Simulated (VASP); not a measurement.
# InGaN2 (Cm) in VASP: single point with r2SCAN

Aim: the single point of InGaN2 with r2SCAN.

Everything below comes from runs of VASP 6.6.1. Logs are shortened: lines on timing, memory, paths and dates and some standing lists are left out, and cuts for length are marked.

### 1 The cell of the first run

It takes space group Cm (No. 8, monoclinic). The conventional cell has a = 12.351 Å, b = 3.367 Å, c = 5.832 Å, α = 90.00°, β = 118.17°, γ = 90.00°. In (site symmetry m) has 4 N at 2.05 to 2.06 Å within 2.7 Å. Within 2.7 Å of In (site symmetry m) lie 4 N at 2.05 to 2.06 Å. Ga (site symmetry m) has 4 N at 2.05 to 2.06 Å within 2.7 Å. Ga (site symmetry m) has 4 N at 2.05 to 2.06 Å within 2.7 Å. Within 2.7 Å of N (site symmetry m) lie 2 In at 2.05 to 2.06 Å and 2 Ga at 2.06 Å. Within 2.7 Å of N (site symmetry m) lie 2 Ga at 2.05 to 2.06 Å and 2 In at 2.06 Å. Within 2.7 Å of N (site symmetry m) lie 3 In at 2.05 to 2.06 Å and 1 Ga at 2.06 Å. Within 2.7 Å of N (site symmetry m) lie 3 Ga at 2.05 to 2.06 Å and 1 In at 2.06 Å.

### 2 Single point, r2SCAN

POSCAR

```
InGaN2
1.0
   -3.3670000000      0.0000000000      0.0000000000
    0.0000000000      5.8318150691      0.0000000000
    1.6835000000     -2.9159075345     -5.4440000000
In Ga N
2 2 4
Direct
    0.0000000000      0.3333333300      0.0000000000
    0.7500000000      0.4166666700      0.5000000000
    0.5000000000      0.8333333300      0.0000000000
    0.2500000000      0.9166666700      0.5000000000
    0.8115000000      0.1448333300      0.6230000000
    0.3115000000      0.6448333300      0.6230000000
    0.5615000000      0.2281666700      0.1230000000
    0.0615000000      0.7281666700      0.1230000000
```

INCAR.step1

```
PREC     = Accurate       # precision mode
ENCUT    = 660            # plane-wave cutoff, eV
ISMEAR   = 0              # smearing method
SIGMA    = 0.1            # smearing width, eV
LREAL    = False          # projectors in reciprocal space
LASPH    = True           # aspherical terms in the spheres
NELM     = 120            # most SCF steps
NBANDS   = 46             # bands
GGA      = PE             # functional
ALGO     = Normal         # electronic algorithm
EDIFF    = 1E-5           # SCF threshold, eV
LWAVE    = True           # write WAVECAR
LCHARG   = False          # write CHGCAR
GGA_COMPAT= False
```

INCAR.step2

```
PREC     = Accurate       # precision mode
ENCUT    = 660            # plane-wave cutoff, eV
EDIFF    = 1E-6           # SCF threshold, eV
ISMEAR   = 0              # smearing method
SIGMA    = 0.1            # smearing width, eV
LREAL    = False          # projectors in reciprocal space
LASPH    = True           # aspherical terms in the spheres
NELM     = 120            # most SCF steps
ALGO     = Normal         # electronic algorithm
ISIF     = 2              # what is computed and relaxed
LWAVE    = False          # write WAVECAR
LCHARG   = False          # write CHGCAR
METAGGA  = R2SCAN         # meta-GGA
LMIXTAU  = True         
NBANDS   = 46             # bands
ISTART   = 1            
GGA_COMPAT= False
```

KPOINTS

```
regular mesh
0
Gamma
  6 6 6
```

Potentials or basis: VASP PAW PBE potentials, release 64 (In_d, Ga_d, N).

The run is started by

```console
cat potpaw_PBE.64/In_d/POTCAR potpaw_PBE.64/Ga_d/POTCAR potpaw_PBE.64/N/POTCAR > POTCAR
cp INCAR.step1 INCAR
mpirun -np 1 vasp_std > vasp.out
cp INCAR.step2 INCAR
mpirun -np 1 vasp_std > vasp.out
```

OUTCAR:

```text
PREC = Accurate
   ENCUT = 660
   EDIFF = 1E-6
   ISMEAR = 0
   LREAL = False
   LASPH = True
   NELM = 120
   ISIF = 2
   METAGGA = R2SCAN
   ISTART = 1

 ion  position               nearest neighbor table
   1  0.000  0.333  0.000-   5 2.05   7 2.06   7 2.06   8 2.06   2 3.34   2 3.34   4 3.34   4 3.34
                             2 3.34   4 3.34   3 3.37   3 3.37   3 3.37   3 3.37
   2  0.750  0.417  0.500-   7 2.05   6 2.06   6 2.06   5 2.06   1 3.34   1 3.34   3 3.34   3 3.34
                             1 3.34   3 3.34   4 3.37   4 3.37   4 3.37   4 3.37
   3  0.500  0.833  0.000-   6 2.05   8 2.06   8 2.06   7 2.06   2 3.34   2 3.34   2 3.34   1 3.37
                             1 3.37   1 3.37   1 3.37
   4  0.250  0.917  0.500-   8 2.05   5 2.06   5 2.06   6 2.06   1 3.34   1 3.34   1 3.34   2 3.37
                             2 3.37   2 3.37   2 3.37
   5  0.812  0.145  0.623-   1 2.05   4 2.06   4 2.06   2 2.06
   6  0.312  0.645  0.623-   3 2.05   2 2.06   2 2.06   4 2.06
   7  0.562  0.228  0.123-   2 2.05   1 2.06   1 2.06   3 2.06
   8  0.062  0.728  0.123-   4 2.05   3 2.06   3 2.06   1 2.06

  LATTYP: Found a body centered orthorhombic cell.
 ALAT       =     3.3670000000
 B/A-ratio  =     1.7320508076
 C/A-ratio  =     3.2337392337

  Lattice vectors:

 A1 = (  -1.6835000000,   2.9159075345,   5.4440000000)
 A2 = (   1.6835000000,  -2.9159075346,   5.4440000000)
 A3 = (   1.6835000000,   2.9159075346,  -5.4440000000)

Analysis of symmetry for initial positions (statically):
=====================================================================
 Subroutine PRICEL returns:
 Original cell was already a primitive cell.

 Routine SETGRP: Setting up the symmetry group for a
 body centered orthorhombic supercell.

 Subroutine GETGRP returns: Found  2 space group operations
 (whereof  2 operations were pure point group operations)
 out of a pool of  8 trial point group operations.

The static configuration has the point symmetry C_1h.

Analysis of symmetry for dynamics (positions and initial velocities):
=====================================================================
 Subroutine PRICEL returns:
 Original cell was already a primitive cell.

 Routine SETGRP: Setting up the symmetry group for a
 body centered orthorhombic supercell.

 Subroutine GETGRP returns: Found  2 space group operations
 (whereof  2 operations were pure point group operations)
 out of a pool of  8 trial point group operations.

[... 117 lines left out ...]
   NFREE  =      0    steps in history (QN), initial steepest desc. (CG)
   ISIF   =      2    stress and relaxation
   ISYM   =      2    0-nonsym 1-usesym 2-fastsym
   POTIM  = 0.5000    time-step for ionic-motion
   TEBEG  =    0.0;   TEEND  =   0.0 temperature during run
   PSTRESS=    0.0 pullay stress
   NELECT =      72.0000    total number of electrons
   NUPDOWN=      -1.0000    fix difference up-down
   EMIN   =  10.00;   EMAX   =-10.00  energy-range for DOS
   EFERMI =   0.00;   METHOD = LEGACY
   ISMEAR =     0;   SIGMA  =   0.10  broadening in eV -4-tet -1-fermi 0-gaus
   EFERMI_NEDOS =   21; number of points for ismear=-14 and -15
   IALGO  =     38    algorithm
   IMIX   =      4    mixing-type and parameters
     AMIX     =   0.40;   BMIX     =  1.00
     AMIX_MAG =   1.60;   BMIX_MAG =  1.00
  volume/ion in A,a.u.               =      13.36        90.17
  Fermi-wavevector in a.u.,A,eV,Ry     =   1.435040  2.711832 28.019019  2.059340
  Thomas-Fermi vector in A             =   2.554382
   LORBIT       =      0    0 simple, 1 ext, 2 COOP (PROOUT), +10 PAW based schemes
   METAGGA = R2SCAN    functional components
   LHFCALC =     F    Hartree Fock is set to
   AEXX    =    0.0000 exact exchange contribution
   IVDW    =     0    specifies the selected vdW correction
   LEPSILON=     F    determine dielectric tensor
   LRPA    =     F    only Hartree local field effects (RPA)
 non-spin polarized calculation
 Gauss-broadening in eV      SIGMA  =   0.10
  energy-cutoff  :      660.00
  volume of cell :      106.90
 maximum number of plane-waves:      4132
   NGX = 15   NGY = 25   NGZ = 27

 number of electron      71.9999995 magnetization

 Free energy of the ion-electron system (eV)
  ---------------------------------------------------
  ext. energy  EPLUGINS =         0.00000000
  ---------------------------------------------------
  free energy    TOTEN  =      -106.42483333 eV

  energy without entropy =     -106.42483333  energy(sigma->0) =     -106.42483333

 E-fermi :   6.3772     XC(G=0): -11.9988

 val. band max:        5.9571868830   @ k =   0.0000   0.0000   0.0000
 cond. band min:       6.8050176042   @ k =   0.0000   0.0000   0.0000
 fundamental gap:      0.8478307213
 Fermi energy:         6.3771764102

 k-point     1 :       0.0000    0.0000    0.0000
  band No.  band energies     occupation
      1     -10.1925      2.00000
      2      -9.9757      2.00000
      3      -9.8217      2.00000
      4      -9.7034      2.00000
      5      -8.2185      2.00000
      6      -8.2007      2.00000
[... 1165 lines left out ...]
     45      14.6279      0.00000
     46      14.7152      0.00000

 [... further k-points ...]

------------------------ aborting loop because EDIFF is reached ----------------------------------------

  FORCE on cell =-STRESS in cart. coord.  units (eV):
  Direction    XX          YY          ZZ          XY          YZ          ZX
  --------------------------------------------------------------------------------------
  -------------------------------------------------------------------------------------
  Total        2.7761604      2.4913491      3.6522639      0.0000000      0.1433814      0.0000000
  in kB       41.6092759     37.3405052     54.7403732      0.0000000      2.1490093      0.0000000
  external PRESSURE =      44.5633848 kB  Pullay stress =       0.0000000 kB

 VOLUME and BASIS-vectors are now :
 -----------------------------------------------------------------------------
  energy-cutoff  :      660.00
  volume of cell :      106.90
      direct lattice vectors                 reciprocal lattice vectors
    -3.367000000  0.000000000  0.000000000    -0.297000297  0.000000000 -0.091844232
     0.000000000  5.831815069  0.000000000     0.000000000  0.171473201 -0.091844232
     1.683500000 -2.915907535 -5.444000000     0.000000000  0.000000000 -0.183688464

 POSITION                                       TOTAL-FORCE (eV/Angst)
 -----------------------------------------------------------------------------------
      0.00000      1.94394      0.00000         0.000000     -0.417604     -0.015305
     -1.68350      0.97197     -2.72200         0.000000     -0.006545     -0.103849
     -1.68350      4.85985      0.00000         0.000000      0.442308     -0.133705
      0.00000      3.88788     -2.72200         0.000000      0.010757     -0.104637
     -1.68350     -0.97197     -3.39161         0.000000     -2.433071      1.846946
     -0.00000      1.94394     -3.39161        -0.000000      2.425853     -1.667310
     -1.68350      0.97197     -0.66961         0.000000     -2.429227      0.948213
     -0.00000      3.88788     -0.66961         0.000000      2.407530     -0.770354
 -----------------------------------------------------------------------------------
    total drift:                                0.001128      0.004953     -0.018932

  FREE ENERGIE OF THE ION-ELECTRON SYSTEM (eV)
  ---------------------------------------------------
  free  energy   TOTEN  =      -106.4248333287 eV

  energy  without entropy=     -106.4248333287  energy(sigma->0) =     -106.42483333
```

OUTCAR.step1:

```text
PREC = Accurate
   ENCUT = 660
   ISMEAR = 0
   LREAL = False
   LASPH = True
[... 1425 lines left out ...]
     -1.68350     -0.97197     -3.39161        -0.000000     -2.325874      1.760584
     -0.00000      1.94394     -3.39161         0.000000      2.319888     -1.595046
     -1.68350      0.97197     -0.66961         0.000000     -2.321474      0.906264
     -0.00000      3.88788     -0.66961         0.000000      2.305373     -0.742931
 -----------------------------------------------------------------------------------
    total drift:                                0.000001      0.000294     -0.001181

  FREE ENERGIE OF THE ION-ELECTRON SYSTEM (eV)
  ---------------------------------------------------
  free  energy   TOTEN  =       -44.4806252944 eV

  energy  without entropy=      -44.4806242803  energy(sigma->0) =      -44.48062479
```

OSZICAR.step1:

```text
N       E                     dE             d eps       ncg     rms          rms(c)
DAV:   1     0.928441888762E+03    0.92844E+03   -0.38416E+04  6692   0.298E+03
DAV:   2     0.149723944468E+03   -0.77872E+03   -0.74245E+03  6288   0.752E+02
DAV:   3    -0.349090512996E+02   -0.18463E+03   -0.17886E+03  6990   0.272E+02
DAV:   4    -0.526961515568E+02   -0.17787E+02   -0.17582E+02  8338   0.826E+01
DAV:   5    -0.531929530349E+02   -0.49680E+00   -0.49525E+00  8378   0.158E+01    0.204E+01
DAV:   6    -0.441869997511E+02    0.90060E+01   -0.28327E+01 10492   0.644E+01    0.114E+01
DAV:   7    -0.445378279127E+02   -0.35083E+00   -0.47677E+00  7090   0.152E+01    0.462E+00
DAV:   8    -0.444910562450E+02    0.46772E-01   -0.37696E-01  8708   0.696E+00    0.207E+00
DAV:   9    -0.444794782455E+02    0.11578E-01   -0.71041E-02 10402   0.360E+00    0.551E-01
DAV:  10    -0.444800661232E+02   -0.58788E-03   -0.83554E-03  7986   0.836E-01    0.375E-01
DAV:  11    -0.444805362196E+02   -0.47010E-03   -0.33232E-03 11136   0.518E-01    0.118E-01
DAV:  12    -0.444806118678E+02   -0.75648E-04   -0.55889E-04  8820   0.225E-01    0.414E-02
DAV:  13    -0.444806287000E+02   -0.16832E-04   -0.93841E-05  7460   0.999E-02    0.395E-02
DAV:  14    -0.444806252944E+02    0.34056E-05   -0.13500E-05  4774   0.533E-02
   1 F= -.44480625E+02 E0= -.44480625E+02  d E =-.101412E-05
```

It took 41 min on 1 thread of AMD EPYC 7R13 (Zen 3), shared host; peak memory 0.55 GiB.

What came out:

* Free energy: -106.4248 eV
* Pressure: 4.5 GPa
* Largest force: 3.055 eV/Å
* Band gap on the k mesh: 0.85 eV

Forces in eV/Å, atoms in the order of the input:
```
In   0.000 -0.418 -0.015
In   0.000 -0.007 -0.104
Ga   0.000  0.442 -0.134
Ga   0.000  0.011 -0.105
N    0.000 -2.433  1.847
N    0.000  2.426 -1.667
N    0.000 -2.429  0.948
N    0.000  2.408 -0.770
```

Stress tensor (GPa, compression positive):
```
4.16 0.00 0.00
0.00 3.73 0.21
0.00 0.21 5.47
```

Caveat: the cell stands under pressure; the PAW data sets were made with another functional, which shifts forces and pressure a little; spin-orbit coupling is left out, which moves the levels of the heavy elements.
